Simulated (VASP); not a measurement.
NiO: single point with PBE

NiO:

```
CELL_PARAMETERS angstrom
2.50462 0.00000 0.00000
0.00000 2.50462 0.00000
0.00000 0.00000 2.50462
ATOMIC_POSITIONS crystal
Ni 0.00000 0.00000 0.00000
O 0.50000 0.50000 0.50000
```

```
Program             : VASP 6.6.1
Task                : single point
Functional          : PBE
Potentials or basis : VASP PAW PBE potentials, release 64 (Ni, O)
Cutoff              : 600 eV
k mesh              : 7 × 7 × 7
Occupations         : gaussian, width 0.05 eV
Spin                : collinear spin, ferromagnetic start
Starting moments    : [2.0, 0.0] μB
```

```yaml
Pressure: 25.6 GPa
Net_moment: 0.97 μB per cell
Site_moments: Ni +0.75; O +0.20 μB
Valence_electrons_inside_the_program's_atomic_spheres: Ni 9.16; O 4.93
```

Levels at points of the mesh, in eV from the Fermi level:
Spin up:
```
           k point  band 6  band 7  band 8  band 9  band 10  band 11  band 12  band 13
(0.00, 0.00, 0.00)   -2.98   -1.35   -1.35   -1.35     1.82    16.66    16.66    22.17
```
Spin down:
```csv
k point,band 5,band 6,band 7,band 8,band 9,band 10,band 11,band 12
"(0.00, 0.00, 0.00)",-2.62,-2.62,-0.49,-0.49,-0.49,2.05,16.83,16.83
```

It took 16 s on 1 thread of Intel Xeon 8481C, on a shared host, peak memory 0.14 GiB.

Caveat: the cell stands under pressure; a cell with one magnetic atom can't hold antiferromagnetic order, which such compounds often take; semilocal functionals often make such compounds metallic where correlation or magnetic order opens a gap, which also shifts bond lengths. With open d or f shells a metallic result of PBE can be an artefact of self-interaction; +U or a hybrid may open a gap.
